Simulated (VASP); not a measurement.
## Ga3H: single point with r2SCAN

The system is Ga3H.

```
Ga H
1.0
     3.81713    0.00000    0.00000
     0.00000    3.81713    0.00000
     0.00000    0.00000    3.81713
Ga H
3 1
Direct
  0.00000 0.50000 0.50000
  0.50000 0.00000 0.50000
  0.50000 0.50000 0.00000
  0.00000 0.00000 0.00000
```

* Program: VASP 6.6.1
* Task: single point
* Functional: r2SCAN
* Potentials or basis: VASP PAW PBE potentials, release 64 (Ga_d, H)
* Cutoff: 550 eV
* k mesh: 7 × 7 × 7
* Occupations: methfessel-paxton, width 0.0116 eV
* Spin: no spin polarisation

```
Pressure               : 5.1 GPa
Band gap on the k mesh : zero (bands 20 and 21 overlap by 4.53 eV)
```

Levels at points of the mesh, in eV from the Fermi level:
| k point | band 18 | band 19 | band 20 | band 21 | band 22 | band 23 |
| --- | --- | --- | --- | --- | --- | --- |
| (0.00, 0.00, 0.00) | -1.86 | -1.86 | -1.17 | -0.53 | -0.53 | 7.72 |

It took 100 s on 1 thread of AMD EPYC 7R13 (shared host), peak memory 0.18 GiB.

Caveat: the cell stands under pressure; the PAW data sets were made with another functional, which shifts forces and pressure a little.
